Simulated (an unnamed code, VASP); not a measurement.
# One calculation of Sb2O, two programs

```
Sb O
1.0
    -3.15244    3.15244    3.05127
     3.15244   -3.15244    3.05127
     3.15244    3.15244   -3.05127
Sb O
4 2
Direct
  0.74990 0.24990 0.99980
  0.24990 0.25010 0.50000
  0.25010 0.75010 0.00020
  0.75010 0.74990 0.50000
  0.25000 0.25000 0.00000
  0.75000 0.75000 0.00000
```

Change from the starting cell: species swapped into the In2Ag type (I4/mcm, No. 140).

Alike in both runs: functional PBE; k mesh 8 × 8 × 8; occupations gaussian, width 0.1 eV; no spin polarisation.

The unnamed code relaxed the structure, and its values are those at the end. VASP's run is a single point on that final structure, the one shown.

```csv
,VASP,unnamed code
version,VASP 6.6.1,unnamed code
potentials or method,"VASP PAW PBE potentials, release 64 (Sb, O)","scalar-relativistic, plane waves, PAW"
plane-wave cutoff (eV),520,420
valence electrons in the cell,32,72
```

```tsv
	VASP	unnamed code	unnamed code less VASP
gap on the k mesh at the Fermi level (eV)	none	none	-
pressure (GPa)	-0.4	0.0	+0.39
```

A gap of «none» marks a metal or a gap that the smearing closes. VASP's potentials hold 32 valence electrons a cell and the unnamed code's 72, so a difference there can come from the potentials and not from the codes.

Spin-orbit coupling is off throughout.

Cost of the runs:

|  | unnamed code | VASP |
| --- | --- | --- |
| wall time | 77 s | not given |
| run on | 1 thread | 1 core |
| processor | Arm Neoverse V2 | AMD EPYC 9R45 (Zen 5) |
| launch command | `dft run input.yaml --threads 1 --pin off --max-ram 2560MiB --backend cpu --events-out ev --progress --plain --runs-dir out` | `mpirun -np 1 vasp_std > vasp.out` |

Each time is that of a single run on a shared host, so it is rough. The unnamed code's time covers its whole relaxation, of 5 steps. The unnamed code was a development build. These times show the scale of the cost.
